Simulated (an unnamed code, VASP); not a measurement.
**One calculation of PbO, two programs**

```xyz
2
Lattice="3.2713 0.0000 0.0000 0.0000 3.2713 0.0000 0.0000 0.0000 3.2713" Properties=species:S:1:pos:R:3 pbc="T T T"
Pb    0.0000    0.0000    0.0000
O     1.6357    1.6357    1.6357
```

Alike in both runs: task relaxation of cell and atoms; functional PBE; k mesh 13 × 13 × 13; occupations fermi-dirac, width 0.05 eV; no spin polarisation.

```csv
,VASP,unnamed code
version,VASP 6.6.1,unnamed code
potentials or method,"VASP PAW PBE potentials, release 64 (Pb_d, O)","PAW with the unnamed code's default frozen-core files, scalar-relativistic"
plane-wave cutoff (eV),600,420
valence electrons in the cell,20,20
```

|  | VASP | unnamed code | unnamed code less VASP |
| --- | --- | --- | --- |
| relaxed volume (Å³/atom) | 16.59 | 16.61 | +0.022 |
| relaxed length of the cell vector where the two differ most in proportion (Å) | 3.213 | 3.215 | +0.0014 |

Spin-orbit coupling is off throughout.

Time and hardware:

|  | VASP | unnamed code |
| --- | --- | --- |
| wall time | not given | 17 s |
| run on | 1 core | 1 thread |
| processor | Intel Xeon (Emerald Rapids) | Arm Neoverse V1 |
| launch command | `mpirun -np 1 vasp_std > vasp.out` | `dft run input.yaml --threads 1 --pin off --max-ram 2048MiB --backend cpu --events-out ev --progress --plain --runs-dir out` |

Each time is that of a single run on a host shared with other jobs, which can slow it. The unnamed code's time covers its whole relaxation, of 7 steps. The unnamed code was a development build. These times show the scale of the cost.
